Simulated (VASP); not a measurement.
AlN, 2 atoms in the cell. It takes space group F-43m (No. 216, cubic). The conventional cell has a = 4.378 Å, b = 4.378 Å, c = 4.378 Å, α = 90.00°, β = 90.00°, γ = 90.00°. Al (site symmetry -43m) has 4 N at 1.90 Å within 2.5 Å. N (site symmetry -43m) has 4 Al at 1.90 Å within 2.5 Å. 

* Program: VASP 6.6.1
* Task: relaxation of cell and atoms
* Functional: PBEsol
* Potentials or basis: VASP PAW PBE potentials, release 64 (Al, N)
* Cutoff: 600 eV
* k mesh: 10 × 10 × 10
* Occupations: gaussian, width 0.01 eV
* Spin: no spin polarisation
* Target pressure: 2 GPa
* Dipole correction: no
* Further INCAR settings: ALGO = Normal; EDIFF = 1e-07; IBRION = 2; EDIFFG = -0.001; NSW = 80; ISIF = 3

Potentials or basis: VASP PAW PBE potentials, release 64 (Al, N).

Command:

```sh
$ cat potpaw_PBE.64/Al/POTCAR potpaw_PBE.64/N/POTCAR > POTCAR
$ mpirun -np 1 vasp_std > vasp.out
```

Hardware: 1 thread of Intel Xeon 8259CL, with other jobs on the host.

Question: How long does it take, and how much memory?

Answer: It took 25 s on 1 thread of Intel Xeon 8259CL, on a shared host, peak memory 0.16 GiB. Counts: scf iterations 26, k points 47, ion steps 3.
